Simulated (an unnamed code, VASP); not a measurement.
**Si12N16O in VASP and in the unnamed code**

```
Si N O
1.0
     7.66339    0.00000    0.00000
    -3.83169    6.63669    0.00000
     0.00000    0.00000    5.85228
Si N O
12 16 1
Direct
  0.23099 0.82473 0.38013
  0.40598 0.22764 0.13010
  0.82500 0.59278 0.13198
  0.18422 0.40936 0.38010
  0.59423 0.76555 0.38013
  0.78336 0.18711 0.13976
  0.23192 0.82146 0.88014
  0.40594 0.22761 0.63014
  0.82504 0.59287 0.62829
  0.18684 0.41249 0.88012
  0.61114 0.76599 0.88020
  0.78335 0.18715 0.62029
  0.33638 0.67035 0.38017
  0.66847 0.33089 0.13289
  0.96837 0.67177 0.38012
  0.29957 0.96503 0.12876
  0.65400 0.68008 0.13723
  0.32533 0.28742 0.38013
  0.04319 0.34132 0.13002
  0.71753 0.03432 0.38003
  0.34633 0.67361 0.88013
  0.66846 0.33094 0.62734
  0.96649 0.66577 0.88015
  0.29957 0.96501 0.63150
  0.65430 0.68048 0.62310
  0.33686 0.29858 0.88012
  0.04317 0.34117 0.63019
  0.72038 0.05013 0.88002
  0.86893 0.97631 0.88062
```

Alike in both runs: functional PBE; k mesh 1 × 1 × 1; occupations fermi-dirac, width 0.01 eV; no spin polarisation.

The unnamed code relaxed the structure, and its values are those at the end. VASP's run is a single point on that final structure, the one shown.

|  | VASP | unnamed code |
| --- | --- | --- |
| version | VASP 6.6.1 | unnamed code |
| potentials or method | VASP PAW PBE potentials, release 64 (Si, N_h, O_h) | plane-wave PAW DFT |
| plane-wave cutoff (eV) | 1000 | 420 |
| valence electrons in the cell | 134 | 134 |

```csv
,VASP,unnamed code,unnamed code less VASP
rms of the force components (eV/Å),0.009,0.002,-0.0069
```

The unnamed code's warnings: open shared shell at semilocal close.

Time and hardware:

|  | VASP | unnamed code |
| --- | --- | --- |
| wall time | not given | 17 s |
| run on | 1 core | 8 threads |
| processor | AMD EPYC 7571 | AMD EPYC 7R43 (Zen 3) |
| launch command | `mpirun -np 1 vasp_gam > vasp.out` | `dft run input.yaml --threads 8 --pin off --max-ram 18841MiB --backend cpu --events-out ev --progress --plain --runs-dir out` |

Each time is that of a single run on a shared host, so it is rough. The unnamed code's time covers its whole relaxation, of 19 steps. The unnamed code was a development build. These times show the scale of the cost.
